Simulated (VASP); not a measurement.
Here is a VASP 6.6.1 calculation.

INCAR

```
  PREC = Accurate
  ENCUT = 520
  EDIFF = 1E-7
  ISMEAR = 0
  SIGMA = 0.2
  LREAL = False
  LASPH = True
  NELM = 100
  ALGO = Normal
  ISIF = 2
  LWAVE = False
  LCHARG = False
  GGA = PE
  NBANDS = 30
```

KPOINTS

```
Automatic mesh
0
Gamma
  5 5 3
```

File POSCAR:

```
NbC2
1.0
    2.7737364461     -2.2733439124     -0.0945413334
    2.7737364461      2.2733439124     -0.0945413334
   -1.4505415964      0.0000000000      5.3240657471
Nb C
2 4
Direct
    0.2792225509      0.7207774491      0.2500000000
    0.7207774491      0.2792225509      0.7500000000
    0.6103370793      0.8342041079      0.9540889610
    0.3896629207      0.1657958921      0.0459110390
    0.1657958921      0.3896629207      0.5459110390
    0.8342041079      0.6103370793      0.4540889610
```

Potentials or basis: VASP PAW PBE potentials, release 64 (Nb_sv, C).

The run is started by

```bash
$ cat potpaw_PBE.64/Nb_sv/POTCAR potpaw_PBE.64/C/POTCAR > POTCAR
$ mpirun -np 1 vasp_std > vasp.out
```

Problem. Predict the pressure.

Solution. 0.0 GPa.

Problem. What does it give for the band gap on the k mesh?

Solution. Zero (bands 21 and 22 overlap by 1.15 eV).

Problem. Predict the largest force.

Solution. 0.084 eV/Å.

Forces in eV/Å, atoms in the order of the input:
```
Nb   0.000 -0.055  0.000
Nb   0.000  0.055  0.000
C   -0.004 -0.063 -0.055
C    0.004  0.063  0.055
C    0.004 -0.063  0.055
C   -0.004  0.063 -0.055
```

Caveat: the k points lie up to 0.40 Å⁻¹ apart, too coarse for converged energies and pressures of a metal.

Time and hardware: the PBE single point behind this (6 atoms in its input) took 50 s of wall time on one MPI rank of Intel Xeon Platinum 8375C (Ice Lake). The host was shared with other jobs, which can slow a run.
